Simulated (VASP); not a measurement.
SnTeSe: single point with PBE+D3(BJ)

SnTeSe, a slab with vacuum:

```xyz
3
Lattice="3.8300 0.0000 0.0000 -1.9150 3.3169 0.0000 0.0000 0.0000 32.0000" Properties=species:S:1:pos:R:3 pbc="T T T"
Sn    0.0000    0.0000   16.1023
Se    0.0000    2.2113   17.7224
Te    1.9150    1.1056   14.1804
```

| Item | Value |
| --- | --- |
| Program | VASP 6.6.1 |
| Task | single point |
| Functional | PBE |
| Dispersion | D3(BJ) |
| Potentials or basis | VASP PAW PBE potentials, release 64 (Sn_d, Se, Te) |
| Cutoff | 400 eV |
| k mesh | 12 × 12 × 1 |
| Occupations | gaussian, width 0.1 eV |
| Spin | no spin polarisation |
| Dipole correction | yes |
| Further INCAR settings | ALGO = Normal; EDIFF = 1e-06; NBANDS = 20; NELMDL = -8 |

```yaml
Largest_force: 0.213 eV/Å
Band_gap_on_the_k_mesh: zero (bands 13 and 14 overlap by 0.62 eV)
Dispersion_energy_per_atom: -0.285 eV
```

Forces on the atoms (eV/Å):
```
Sn   0.000  0.000  0.152
Se   0.000  0.000 -0.213
Te   0.000  0.000  0.061
```

Levels at points of the mesh, in eV from the Fermi level:
```
           k point  band 9  band 10  band 11  band 12  band 13  band 14  band 15  band 16  band 17  band 18
(0.00, 0.00, 0.00)   -2.36    -1.09    -1.09     0.31     0.31     0.83     3.03     3.78     3.78     4.29
(0.50, 0.00, 0.00)   -5.12    -3.23    -2.57    -1.73    -0.67    -0.31     3.18     3.52     4.17     4.46
```

Wall time 5.6 min on 1 thread of Intel(R) Xeon(R) Processor (Emerald Rapids), on a shared host, peak memory 0.49 GiB.

Caveat: spin-orbit coupling is left out, which moves the levels of the heavy elements.
